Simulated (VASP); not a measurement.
# Al9H in VASP: a series of runs

Runs on Al9H. Level: PBE. Tasks: single point.

All numbers are computed with VASP 6.6.1; they aren't measurements. Logs are shortened: lines on timing, memory, paths and dates and some standing lists are left out, and cuts for length are marked.

## 1. The cell of the first run

The cell holds a slab with vacuum, 10 atoms: a = 2.854 Å, b = 9.808 Å, c = 21.790 Å, α = 90.00°, β = 90.00°, γ = 98.37°.

## 2. Single point, PBE

Contents of INCAR:

```
PREC     = Accurate       # precision mode
ENCUT    = 520            # plane-wave cutoff, eV
EDIFF    = 1E-6           # SCF threshold, eV
ISMEAR   = 0              # smearing method
SIGMA    = 0.1            # smearing width, eV
LREAL    = False          # projectors in reciprocal space
LASPH    = True           # aspherical terms in the spheres
NELM     = 80             # most SCF steps
ALGO     = Normal         # electronic algorithm
ISIF     = 2              # what is computed and relaxed
LWAVE    = False          # write WAVECAR
LCHARG   = False          # write CHGCAR
LDIPOL   = True         
IDIPOL   = 3            
DIPOL    = 0.5 0.5 0.311
GGA      = PE             # functional
NBANDS   = 25             # bands
```

Contents of KPOINTS:

```
regular mesh
0
Gamma
  9 3 1
```

Contents of POSCAR:

```
Al9H
1.0
    2.8543223330      0.0000000000      0.0000000000
   -1.4271611665      9.7033329366      0.0000000000
    0.0000000000      0.0000000000     21.7902708969
Al H
9 1
Direct
    0.5324485604      0.0648971207      0.1835681630
    0.6709687938      0.3419375876      0.2292758741
    0.2986728405      0.5973456810      0.2384174163
    0.9263768872      0.8527537744      0.2475589585
    0.0639738222      0.1277383808      0.2937147080
    0.1995905480      0.4042696935      0.3452583266
    0.8288544886      0.6597110299      0.3524478004
    0.4526361687      0.9111292155      0.3607640453
    0.5925232094      0.1814597089      0.4034034702
    1.4675232094      1.0564597089      0.4575560783
```

Potentials or basis: VASP PAW PBE potentials, release 64 (Al, H).

Command:

```console
$ cat potpaw_PBE.64/Al/POTCAR potpaw_PBE.64/H/POTCAR > POTCAR
$ mpirun -np 1 vasp_std > vasp.out
```

OUTCAR:

```text
PREC = Accurate
   ENCUT = 520
   EDIFF = 1E-6
   ISMEAR = 0
   LREAL = False
   LASPH = True
   NELM = 80
   ISIF = 2
   GGA = PE

 ion  position               nearest neighbor table
   1  0.532  0.065  0.184-   5 2.86   5 2.86   2 2.87   4 2.87   4 2.87
   2  0.671  0.342  0.229-   1 2.87   3 2.87   3 2.87   5 2.89   5 2.89   6 2.96   6 2.97
   3  0.299  0.597  0.238-   4 2.87   4 2.87   2 2.87   2 2.87   7 2.93   7 2.93   6 2.99
   4  0.926  0.853  0.248-   5 2.85   3 2.87   3 2.87   1 2.87   1 2.87   8 2.90   8 2.91   7 2.96

   5  0.064  0.128  0.294-   9 2.83   9 2.83   4 2.85   1 2.86   1 2.86   2 2.89   2 2.89   6 2.91
                             8 2.93   8 2.93
   6  0.200  0.404  0.345-   7 2.86   7 2.87   9 2.88   9 2.89   5 2.91   2 2.96   2 2.97   3 2.99

   7  0.829  0.660  0.352-   8 2.83   8 2.83   6 2.86   6 2.87   3 2.93   3 2.93   4 2.96
   8  0.453  0.911  0.361-   9 2.78   7 2.83   7 2.83   4 2.90   4 2.91   5 2.93   5 2.93
   9  0.593  0.181  0.403-  10 1.70   8 2.78   5 2.83   5 2.83   6 2.88   6 2.89
  10  0.468  0.056  0.458-   9 1.70

  LATTYP: Found a base centered orthorhombic cell.
 ALAT       =     2.8543223330
 B/A-ratio  =     6.7990449603
 C/A-ratio  =     7.6341311018

  Lattice vectors:

 A1 = (   1.4271611665,  -9.7033329366,   0.0000000000)
 A2 = (   1.4271611665,   9.7033329366,   0.0000000000)
 A3 = (   0.0000000000,   0.0000000000,  21.7902708969)

Analysis of symmetry for initial positions (statically):
=====================================================================
 Subroutine PRICEL returns:
 Original cell was already a primitive cell.

 Routine SETGRP: Setting up the symmetry group for a
 base centered orthorhombic supercell.

 Subroutine GETGRP returns: Found  1 space group operations
 (whereof  1 operations were pure point group operations)
 out of a pool of  8 trial point group operations.

The static configuration has the point symmetry C_1 .

Analysis of symmetry for dynamics (positions and initial velocities):
=====================================================================
 Subroutine PRICEL returns:
 Original cell was already a primitive cell.

 Routine SETGRP: Setting up the symmetry group for a
 base centered orthorhombic supercell.

 Subroutine GETGRP returns: Found  1 space group operations
 (whereof  1 operations were pure point group operations)
 out of a pool of  8 trial point group operations.

The dynamic configuration has the point symmetry C_1 .

 Subroutine INISYM returns: Found  1 space group operations
 (whereof  1 operations are pure point group operations),
 and found     1 'primitive' translations

----------------------------------------------------------------------------------------

                                     Primitive cell

  volume of cell :     603.5129

  direct lattice vectors                    reciprocal lattice vectors
     2.854322333  0.000000000  0.000000000     0.350345856  0.051528686  0.000000000
    -1.427161166  9.703332937  0.000000000     0.000000000  0.103057373  0.000000000
     0.000000000  0.000000000 21.790270897     0.000000000  0.000000000  0.045892041

  length of vectors
     2.854322333  9.807724460 21.790270897     0.354114987  0.103057373  0.045892041

  position of ions in fractional coordinates (direct lattice)
     0.532448560  0.064897121  0.183568163
     0.670968794  0.341937588  0.229275874
     0.298672840  0.597345681  0.238417416
     0.926376887  0.852753774  0.247558959
     0.063973822  0.127738381  0.293714708
     0.199590548  0.404269693  0.345258327
     0.828854489  0.659711030  0.352447800
     0.452636169  0.911129215  0.360764045
     0.592523209  0.181459709  0.403403470
     0.467523209  0.056459709  0.457556078

  ion indices of the primitive-cell ions
   primitive index   ion index
                 1           1
                 2           2
                 3           3
                 4           4
                 5           5
                 6           6
                 7           7
                 8           8
                 9           9
                10          10

----------------------------------------------------------------------------------------

 KPOINTS: regular mesh

Automatic generation of k-mesh.
 Grid dimensions read from file:
 generate k-points for:    9    3    1

 Generating k-lattice:

  Cartesian coordinates                     Fractional coordinates (reciprocal lattice)
     0.038927317  0.005725410  0.000000000     0.111111111  0.000000000  0.000000000
     0.000000000  0.034352458  0.000000000     0.000000000  0.333333333  0.000000000
     0.000000000  0.000000000  0.045892041     0.000000000  0.000000000  1.000000000

  Length of vectors
     0.039346110  0.034352458  0.045892041

  Shift w.r.t. Gamma in fractional coordinates (k-lattice)
     0.000000000  0.000000000  0.000000000

 -----------------------------------------------------------------------------
|                                                                             |
|           W    W    AA    RRRRR   N    N  II  N    N   GGGG   !!!           |
|           W    W   A  A   R    R  NN   N  II  NN   N  G    G  !!!           |
|           W    W  A    A  R    R  N N  N  II  N N  N  G       !!!           |
|           W WW W  AAAAAA  RRRRR   N  N N  II  N  N N  G  GGG   !            |
|           WW  WW  A    A  R   R   N   NN  II  N   NN  G    G                |
|           W    W  A    A  R    R  N    N  II  N    N   GGGG   !!!           |
|                                                                             |
|     Your reciprocal lattice and k-lattice belong to different lattice       |
|     classes:                                                                |
|                                                                             |
|        The reciprocal lattice is base centered orthorhombic,                |
|        whereas your k-lattice is simple monoclinic.                         |
|                                                                             |
|     Results are often still useful ...                                      |
|                                                                             |
 -----------------------------------------------------------------------------

 WARNING: IBZKPT: internal override: KBLOWUP is changed to .FALSE.
      ... skipping the blow-up phase ...

 Subroutine IBZKPT returns following result:
 ===========================================

 Found     14 irreducible k-points:

 Following reciprocal coordinates:
            Coordinates               Weight
  0.000000  0.000000  0.000000      1.000000
  0.111111  0.000000  0.000000      2.000000
  0.222222  0.000000  0.000000      2.000000
  0.333333 -0.000000  0.000000      2.000000
  0.444444  0.000000  0.000000      2.000000
  0.000000  0.333333  0.000000      2.000000
  0.111111  0.333333  0.000000      2.000000
  0.222222  0.333333  0.000000      2.000000
  0.333333  0.333333  0.000000      2.000000
  0.444444  0.333333  0.000000      2.000000
 -0.444444  0.333333  0.000000      2.000000
 -0.333333  0.333333  0.000000      2.000000
 -0.222222  0.333333  0.000000      2.000000
 -0.111111  0.333333  0.000000      2.000000
   k-points           NKPTS =     14   k-points in BZ     NKDIM =     14   number of bands    NBANDS=     25
   number of dos      NEDOS =    301   number of ions     NIONS =     10
   total plane-waves  NPLWV = 311040
   dimension x,y,z NGX =    24 NGY =   80 NGZ =  162
   dimension x,y,z NGXF=    48 NGYF=  160 NGZF=  324
   ions per type =               9   1
   NGX,Y,Z   is equivalent  to a cutoff of  13.98, 13.56, 12.36 a.u.
   NGXF,Y,Z  is equivalent  to a cutoff of  27.96, 27.12, 24.72 a.u.
 SYSTEM =  unknown system
   PREC   = accura    normal or accurate (medium, high low for compatibility)
   ISTART =      0    job   : 0-new  1-cont  2-samecut
   ICHARG =      2    charge: 1-file 2-atom 10-const
   ISPIN  =      1    spin polarized calculation?
   LNONCOLLINEAR =      F non collinear calculations
   LSORBIT =      F    spin-orbit coupling
   LASPH  =      T    aspherical Exc in radial PAW
   ENCUT  =  520.0 eV  38.22 Ry    6.18 a.u.   5.31 18.24 40.52*2*pi/ulx,y,z
   NELM   =     80;   NELMIN=  2; NELMDL= -5     # of ELM steps
   EDIFF  = 0.1E-05   stopping-criterion for ELM
   LREAL  =      F    real-space projection
   EDIFFG = 0.1E-04   stopping-criterion for IOM
   NSW    =      0    number of steps for IOM
   IBRION =     -1    ionic relax: 0-MD 1-quasi-New 2-CG
   NFREE  =      0    steps in history (QN), initial steepest desc. (CG)
   ISIF   =      2    stress and relaxation
   ISYM   =      2    0-nonsym 1-usesym 2-fastsym
   POTIM  = 0.5000    time-step for ionic-motion
   TEBEG  =    0.0;   TEEND  =   0.0 temperature during run
   PSTRESS=    0.0 pullay stress
   NELECT =      28.0000    total number of electrons
   NUPDOWN=      -1.0000    fix difference up-down
   EMIN   =  10.00;   EMAX   =-10.00  energy-range for DOS
   EFERMI =   0.00;   METHOD = LEGACY
   ISMEAR =     0;   SIGMA  =   0.10  broadening in eV -4-tet -1-fermi 0-gaus
   EFERMI_NEDOS =   21; number of points for ismear=-14 and -15
   IALGO  =     38    algorithm
   IMIX   =      4    mixing-type and parameters
     AMIX     =   0.40;   BMIX     =  1.00
     AMIX_MAG =   1.60;   BMIX_MAG =  1.00
  volume/ion in A,a.u.               =      60.35       407.27
  Fermi-wavevector in a.u.,A,eV,Ry     =   0.588255  1.111640  4.708207  0.346043
  Thomas-Fermi vector in A             =   1.635447
   LORBIT       =      0    0 simple, 1 ext, 2 COOP (PROOUT), +10 PAW based schemes
   GGA     = PE    functional components
   LHFCALC =     F    Hartree Fock is set to
   AEXX    =    0.0000 exact exchange contribution
   IVDW    =     0    specifies the selected vdW correction
   LEPSILON=     F    determine dielectric tensor
   LRPA    =     F    only Hartree local field effects (RPA)
 non-spin polarized calculation
 Gauss-broadening in eV      SIGMA  =   0.10
  energy-cutoff  :      520.00
  volume of cell :      603.51
 maximum number of plane-waves:     16329
 NGX is ok and might be reduce to    24

 dipolmoment           0.000000      0.000000     -0.088142 electrons x Angstroem

 number of electron      28.0000000 magnetization

 dipolmoment           0.000000      0.000000      0.034359 electrons x Angstroem

 Free energy of the ion-electron system (eV)
  ---------------------------------------------------
  ext. energy  EPLUGINS =         0.00000000
  ---------------------------------------------------
  free energy    TOTEN  =       -33.71701420 eV

  energy without entropy =      -33.69655551  energy(sigma->0) =      -33.70678485

 E-fermi :  -1.0620     XC(G=0):  -3.4894

 val. band max:       -1.0906440726   @ k =   0.2222   0.3333   0.0000
 cond. band min:      -1.0399396394   @ k =   0.4444   0.0000   0.0000
 fundamental gap:      0.0507044333
 Fermi energy:        -1.0620470554

 k-point     1 :       0.0000    0.0000    0.0000
  band No.  band energies     occupation
      1     -11.1778      2.00000
      2      -9.6257      2.00000
      3      -9.4881      2.00000
      4      -9.0714      2.00000
      5      -7.1632      2.00000
      6      -7.0116      2.00000
[... 381 lines left out ...]
     24       3.1202      0.00000
     25       3.3523      0.00000

------------------------ aborting loop because EDIFF is reached ----------------------------------------

 vacuum level on the upper side and lower side of the slab       (xc-potential included)         0.023        -0.180

  FORCE on cell =-STRESS in cart. coord.  units (eV):
  Direction    XX          YY          ZZ          XY          YZ          ZX
  --------------------------------------------------------------------------------------
  -------------------------------------------------------------------------------------
  Total       -5.7284293     -5.2984327     -1.6754039      0.9918654      0.7024359      0.0511409
  in kB      -15.2075608    -14.0660264     -4.4477824      2.6331570      1.8647934      0.1357663
  external PRESSURE =     -11.2404565 kB  Pullay stress =       0.0000000 kB

 VOLUME and BASIS-vectors are now :
 -----------------------------------------------------------------------------
  energy-cutoff  :      520.00
  volume of cell :      603.51
      direct lattice vectors                 reciprocal lattice vectors
     2.854322333  0.000000000  0.000000000     0.350345856  0.051528686  0.000000000
    -1.427161166  9.703332937  0.000000000     0.000000000  0.103057373  0.000000000
     0.000000000  0.000000000 21.790270897     0.000000000  0.000000000  0.045892041

 POSITION                                       TOTAL-FORCE (eV/Angst)
 -----------------------------------------------------------------------------------
      1.42716      0.62972      4.00000         0.008578      0.053677      0.122155
      1.42716      3.31793      4.99598         0.037014      0.104349      0.117007
     -0.00000      5.79624      5.19518        -0.012346      0.077984      0.032705
      1.42716      8.27455      5.39438        -0.008504     -0.207068     -0.301581
      0.00030      1.23949      6.40012        -0.015312     -0.123631      0.296368
     -0.00726      3.92276      7.52327         0.010498      0.082217      0.203297
      1.42430      6.40140      7.67993         0.001890     -0.093360     -0.039197
     -0.00836      8.84099      7.86115        -0.028722     -0.241279      0.017804
      1.43228      1.76076      8.79027        -0.087591     -0.004207      0.058087
      1.25388      0.54785      9.97027         0.094494      0.351318     -0.506644
 -----------------------------------------------------------------------------------
    total drift:                                0.000045      0.000069      0.000099

  FREE ENERGIE OF THE ION-ELECTRON SYSTEM (eV)
  ---------------------------------------------------
  free  energy   TOTEN  =       -33.7170141963 eV

  energy  without entropy=      -33.6965555087  energy(sigma->0) =      -33.70678485

 vacuum level on the upper side and lower side of the slab         3.159         2.941
```

Wall time 4.2 min (1 thread of AMD EPYC 9R45 (Zen 5), shared host); peak memory 0.69 GiB.

Results:

```
Free energy            : -33.7170 eV
Largest force          : 0.624 eV/Å
Band gap on the k mesh : zero (bands 14 and 15 overlap by 0.61 eV)
```

Forces in eV/Å, atoms in the order of the input:
```
Al   0.009  0.054  0.122
Al   0.037  0.104  0.117
Al  -0.012  0.078  0.033
Al  -0.009 -0.207 -0.302
Al  -0.015 -0.124  0.296
Al   0.010  0.082  0.203
Al   0.002 -0.093 -0.039
Al  -0.029 -0.241  0.018
Al  -0.088 -0.004  0.058
H    0.094  0.351 -0.507
```

Levels at points of the mesh, in eV from the Fermi level:
| k point | band 12 | band 13 | band 14 | band 15 | band 16 | band 17 |
| --- | --- | --- | --- | --- | --- | --- |
| (0.00, 0.00, 0.00) | -1.92 | -1.51 | -1.19 | 0.35 | 1.08 | 1.93 |

## 3. Single point, PBE

Contents of INCAR:

```
SYSTEM = Al9H
PREC = Accurate ; ENCUT = 520
EDIFF = 1E-7 ; ISMEAR = 0
SIGMA = 0.1 ; LREAL = .False.
LASPH = .True. ; NELM = 80
ALGO = Normal ; ISIF = 2
LWAVE = .False. ; LCHARG = .False.
LDIPOL = .True. ; IDIPOL = 3
DIPOL = 0.5 0.5 0.315 ; GGA = PE
NBANDS = 25
```

Contents of KPOINTS:

```
Automatic mesh
0
Gamma
  9 3 1
  0 0 0
```

Edit POSCAR of step 2 so:

```diff
@@ -17,2 +17,2 @@
     0.5925232094      0.1814597089      0.4034034702
-    1.4675232094      1.0564597089      0.4575560783
+    1.4675232094      1.0564597089      0.4983999946
```

Potentials or basis: VASP PAW PBE potentials, release 64 (Al, H).

Command:

```console
$ cat potpaw_PBE.64/Al/POTCAR potpaw_PBE.64/H/POTCAR > POTCAR
$ mpirun -np 1 vasp_std > vasp.out
```

Run time: 4.5 min. Hardware: 1 thread of AMD EPYC 9R45 (Zen 5), shared host; peak memory 0.69 GiB.

Results (log left out):

* Free energy: -32.4319 eV
* Largest force: 1.767 eV/Å
* Band gap on the k mesh: zero (bands 14 and 15 overlap by 0.61 eV)

Forces on the atoms (eV/Å):
```
Al   0.003  0.074 -0.021
Al   0.022  0.086  0.091
Al  -0.004  0.033 -0.009
Al  -0.005 -0.154 -0.257
Al  -0.012 -0.062  0.127
Al   0.011  0.090  0.165
Al  -0.001 -0.129  0.000
Al  -0.013 -0.177  0.101
Al  -0.113 -0.591  1.361
H    0.113  0.828 -1.557
```

Levels at points of the mesh, in eV from the Fermi level:
```csv
k point,band 11,band 12,band 13,band 14,band 15,band 16,band 17,band 18
"(0.00, 0.00, 0.00)",-2.22,-1.86,-1.43,-1.15,-0.16,1.23,2.01,2.18
```

## 4. Single point, PBE

Contents of INCAR:

```
SYSTEM = Al9H
PREC = Accurate
ENCUT = 520
EDIFF = 1E-7
ISMEAR = 0
SIGMA = 0.1
LREAL = .False.
LASPH = .True.
NELM = 100
ALGO = Normal
ISIF = 2
LWAVE = .False.
LCHARG = .False.
LDIPOL = .True.
IDIPOL = 3
DIPOL = 0.5 0.5 0.321
GGA = PE
NBANDS = 25
```

KPOINTS is that of step 3.

Edit POSCAR of step 3 so:

```diff
@@ -17,2 +17,2 @@
     0.5925232094      0.1814597089      0.4034034702
-    1.4675232094      1.0564597089      0.4983999946
+    1.4675232094      1.0564597089      0.5534704435
```

Command:

```console
$ cat potpaw_PBE.64/Al/POTCAR potpaw_PBE.64/H/POTCAR > POTCAR
$ mpirun -np 1 vasp_std > vasp.out
```

Wall time 4.3 min (1 thread of AMD EPYC 9R45 (Zen 5), shared host); peak memory 0.7 GiB.

Results (log left out):

- Free energy: -31.4297 eV
- Largest force: 0.343 eV/Å
- Band gap on the k mesh: zero (bands 14 and 15 overlap by 0.96 eV)

Forces in eV/Å, atoms in the order of the input:
```
Al   0.008  0.153 -0.001
Al   0.001  0.056  0.006
Al  -0.010  0.003 -0.024
Al  -0.002 -0.146 -0.204
Al  -0.006  0.003 -0.022
Al   0.010  0.064  0.073
Al   0.006 -0.118  0.025
Al  -0.001 -0.008  0.115
Al  -0.016 -0.101  0.328
H    0.010  0.096 -0.295
```

Levels at points of the mesh, in eV from the Fermi level:
| k point | band 11 | band 12 | band 13 | band 14 | band 15 | band 16 | band 17 | band 18 |
| --- | --- | --- | --- | --- | --- | --- | --- | --- |
| (0.00, 0.00, 0.00) | -1.88 | -1.65 | -1.41 | -1.10 | -0.68 | 1.12 | 1.99 | 2.15 |

## 5. The runs side by side

| cell | gap on the mesh (eV) | largest force (eV/Å) |
| --- | --- | --- |
| as given, atomic positions A | none | 0.62 |
| as given, atomic positions B | none | 1.77 |
| as given, atomic positions C | none | 0.34 |

Alike in all rows: task single point; level PBE; potentials or basis VASP PAW PBE potentials, release 64 (Al, H); no spin polarisation; k mesh 9 × 3 × 1; cutoff (eV) 520; smearing gaussian 0.1 eV.

Total energies depend on the potentials used, so only differences within one code and one set of settings carry meaning.

The gap in the log of VASP goes by the Fermi energy; the results here count the filled bands.